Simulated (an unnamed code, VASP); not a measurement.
**One calculation of Al2InAs3, two programs**

```
Al In As
1.0
    -1.96295    1.96295    8.32807
     1.96295   -1.96295    8.32807
     1.96295    1.96295   -8.32807
Al In As
2 1 3
Direct
  0.66667 0.66667 0.00000
  0.33333 0.33333 0.00000
  0.00000 0.00000 0.00000
  0.91667 0.41667 0.50000
  0.25000 0.75000 0.50000
  0.58333 0.08333 0.50000
```

Alike in both runs: task relaxation of cell and atoms; functional PBE; k mesh 6 × 6 × 6; occupations gaussian, width 0.1 eV; no spin polarisation.

|  | VASP | unnamed code |
| --- | --- | --- |
| version | VASP 6.6.1 | unnamed code |
| potentials or method | VASP PAW PBE potentials, release 64 (Al, In_d, As), cutoff 600 eV | scalar-relativistic, plane waves, PAW |
| valence electrons in the cell | 34 | 64 |

VASP gave:

| Quantity | Value |
| --- | --- |
| gap on the k mesh at the Fermi level, each at its own relaxed structure (eV) | 0.84 |
| relaxed volume (Å³/atom) | 25.38 |
| relaxed cell length with the largest relative difference (Å) | 9.299 |

Estimate the unnamed code's values.

gap on the k mesh at the Fermi level, each at its own relaxed structure (eV): 0.85; relaxed volume (Å³/atom): 25.30; relaxed cell length with the largest relative difference (Å): 9.288.

VASP's potentials hold 34 valence electrons a cell and the unnamed code's 64, so a difference there can come from the potentials and not from the codes.

Noted on VASP's run: the volume moved by over 15 %.

Time and hardware:

- unnamed code: 35 s of wall time on 1 thread of an Intel Xeon 6975P-C (Granite Rapids), started by `dft run input.yaml --threads 1 --pin off --max-ram 2560MiB --backend cpu --events-out ev --progress --plain --runs-dir out`.

Each time is that of a single run on a shared host, so it is rough. The unnamed code's time covers its whole relaxation, of 5 steps. The unnamed code was a development build. These times show the scale of the cost.
